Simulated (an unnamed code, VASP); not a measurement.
One calculation of SiO2, two programs

```
Si O
1.0
     4.18010    0.00000    0.00000
     0.00000    4.18010    0.00000
     0.00000    0.00000    2.40580
Si O
2 4
Direct
  0.50000 0.50000 0.50000
  0.00000 0.00000 0.00000
  0.69443 0.69443 0.00000
  0.19443 0.80557 0.50000
  0.30557 0.30557 0.00000
  0.80557 0.19443 0.50000
```

Alike in both runs: task single point; functional LDA; k mesh 6 × 6 × 8; occupations gaussian, width 0.05 eV; no spin polarisation.

|  | VASP | unnamed code |
| --- | --- | --- |
| version | VASP 6.6.1 | unnamed code |
| potentials or method | VASP PAW LDA potentials, release 64 (Si, O_h), cutoff 910 eV | scalar-relativistic, plane waves, PAW |
| valence electrons in the cell | 32 | 32 |

|  | VASP | unnamed code | unnamed code less VASP |
| --- | --- | --- | --- |
| gap on the k mesh at the Fermi level (eV) | 7.61 | 7.60 | -0.013 |
| least direct gap on the mesh (eV) | 7.61 | 7.60 | -0.013 |
| rms of the force components (eV/Å) | 0.213 | 0.192 | -0.0209 |

LDA's correlation is that of Perdew and Zunger in VASP and of Perdew and Wang (1992) in the unnamed code. Atom by atom the forces differ by 0.021 eV/Å (rms over components).

Noted on VASP's run: the cutoff is short for stress, so the pressure is rough.

Time and hardware:

- unnamed code: 4 s of wall time on 2 threads of an Arm Neoverse N1, started by `dft run input.yaml --threads 2 --pin off --max-ram 4096MiB --backend cpu --events-out ev --progress --plain --runs-dir out`.

Each run was timed once on a shared host, so it is rough. A run may also have computed things that aren't shown. The unnamed code was a development build.
